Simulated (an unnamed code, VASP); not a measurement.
**Ta, level by level in two programs**

```xyz
2
Lattice="2.9004 0.0000 0.0000 -1.4502 2.5118 0.0000 0.0000 0.0000 5.1663" Properties=species:S:1:pos:R:3 pbc="T T T"
Ta    0.0000    1.6745    1.2916
Ta    1.4502    0.8373    3.8747
```

Single points on this cell with VASP 6.6.1 and the unnamed code. Each row is one pair of runs. Alike in all rows: spin: off; smearing: fermi-dirac, width 0.05 eV; the unnamed code's potentials, cutoff: unnamed-code PAW, 420 eV.

| level | k mesh | VASP's potentials, cutoff | gap on the k mesh at the Fermi level (eV), VASP | gap on the k mesh at the Fermi level (eV), the unnamed code |
| --- | --- | --- | --- | --- |
| B3LYP | 6 × 6 × 3 | VASP PAW PBE potentials, release 64 (Ta_pv), 520 eV | none | none |
| PBE0 | 6 × 6 × 4 | VASP PAW PBE potentials, release 64 (Ta_pv), 520 eV | none | none |
| PBE0 | 6 × 6 × 3 | VASP PAW PBE potentials, release 64 (Ta_sv_GW), 400 eV | none | none |

VASP's potentials hold 22 valence electrons a cell and the unnamed code's 26 in some rows, so a difference there can come from the potentials and not from the codes.

A gap of «none» marks a metal or a gap that the smearing closes.

The k mesh is coarse, so the values compare programs but aren't converged. Neither program's run includes spin-orbit coupling.

The unnamed code was a development build.
